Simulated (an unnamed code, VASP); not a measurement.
**Y2GeS: VASP beside the unnamed code**

```xyz
4
Lattice="-2.3915 2.3915 3.8547 2.3915 -2.3915 3.8547 2.3915 2.3915 -3.8547" Properties=species:S:1:pos:R:3 pbc="T T T"
Y     0.0000    2.3915    0.0000
Y     2.3915    0.0000    0.0000
Ge    0.0000    0.0000    3.8547
S     0.0000    0.0000    0.0000
```

Alike in both runs: task relaxation of cell and atoms; functional PBE; k mesh 6 × 6 × 6; occupations gaussian, width 0.1 eV; no spin polarisation.

|  | VASP | unnamed code |
| --- | --- | --- |
| version | VASP 6.6.1 | unnamed code |
| potentials or method | VASP PAW PBE potentials, release 64 (Y_sv, Ge_d, S), cutoff 600 eV | scalar-relativistic, plane waves, PAW |
| valence electrons in the cell | 42 | 42 |

```tsv
	VASP	unnamed code	unnamed code less VASP
gap on the k mesh at the Fermi level, each at its own relaxed structure (eV)	none	none	-
relaxed volume (Å³/atom)	35.28	35.71	+0.430
relaxed length of the cell vector where the two differ most in proportion (Å)	6.080	6.119	+0.0392
```

A gap of «none» marks a metal or a gap that the smearing closes.

Noted on VASP's run: the volume moved by over 15 %.

Time and hardware:

- unnamed code: 129 s of wall time on 1 thread of an Intel Xeon at 2.5 GHz (Skylake/Cascade Lake), started by `dft run input.yaml --threads 1 --pin off --max-ram 2560MiB --backend cpu --events-out ev --progress --plain --runs-dir out`.

Each run was timed once on a shared host, so it is rough. The unnamed code's time covers its whole relaxation, of 10 steps. The unnamed code was a development build. These times show the scale of the cost.
